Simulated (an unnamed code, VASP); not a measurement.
## Pd2PtS6: VASP beside the unnamed code

```xyz
9
Lattice="6.1700 0.0000 0.0000 -3.0850 5.3434 0.0000 0.0000 0.0000 6.4316" Properties=species:S:1:pos:R:3 pbc="T T T"
Pd    3.0850    1.7811    0.0000
Pd    0.0000    3.5622    0.0000
Pt    0.0000    0.0000    0.0000
S     2.0575    3.5638    1.2360
S     2.0549    0.0000    1.2360
S    -1.0275    1.7796    1.2360
S    -2.0575    3.5638    5.1956
S     4.1151    0.0000    5.1956
S     1.0275    1.7796    5.1956
```

Alike in both runs: functional PBE; k mesh 6 × 6 × 6; no spin polarisation.

The unnamed code relaxed the structure, and its values are those at the end. VASP's run is a single point on that final structure, the one shown.

```csv
,VASP,unnamed code
version,VASP 6.6.1,unnamed code
potentials or method,"VASP PAW PBE potentials, release 64 (Pd, Pt, S)","scalar-relativistic, plane waves, PAW"
plane-wave cutoff (eV),500,420
occupations,"gaussian, width 0.01 eV",fixed
valence electrons in the cell,66,90
```

|  | VASP | unnamed code | unnamed code less VASP |
| --- | --- | --- | --- |
| gap on the k mesh at the Fermi level (eV) | 1.05 | 1.05 | 0.000 |
| least direct gap on the mesh (eV) | 1.22 | 1.23 | +0.004 |
| pressure (GPa) | -0.3 | 0.0 | +0.29 |
| rms of the force components (eV/Å) | 0.015 | 0.000 | -0.0147 |

VASP's potentials hold 66 valence electrons a cell and the unnamed code's 90, so a difference there can come from the potentials and not from the codes.

Spin-orbit coupling is off throughout.

Run times:

|  | VASP | unnamed code |
| --- | --- | --- |
| wall time | not given | 51 s |
| run on | 1 core | 4 threads |
| processor | virtual AMD Turin | Arm Neoverse V1 |
| launch command | `mpirun -np 1 vasp_std > vasp.out` | `dft run input.yaml --threads 4 --pin off --max-ram 8192MiB --backend cpu --events-out ev --progress --plain --runs-dir out` |

Each run was timed once on a host shared with other jobs, which can slow it. The unnamed code's time covers its whole relaxation, of 7 steps. The unnamed code was a development build. These times show the scale of the cost.
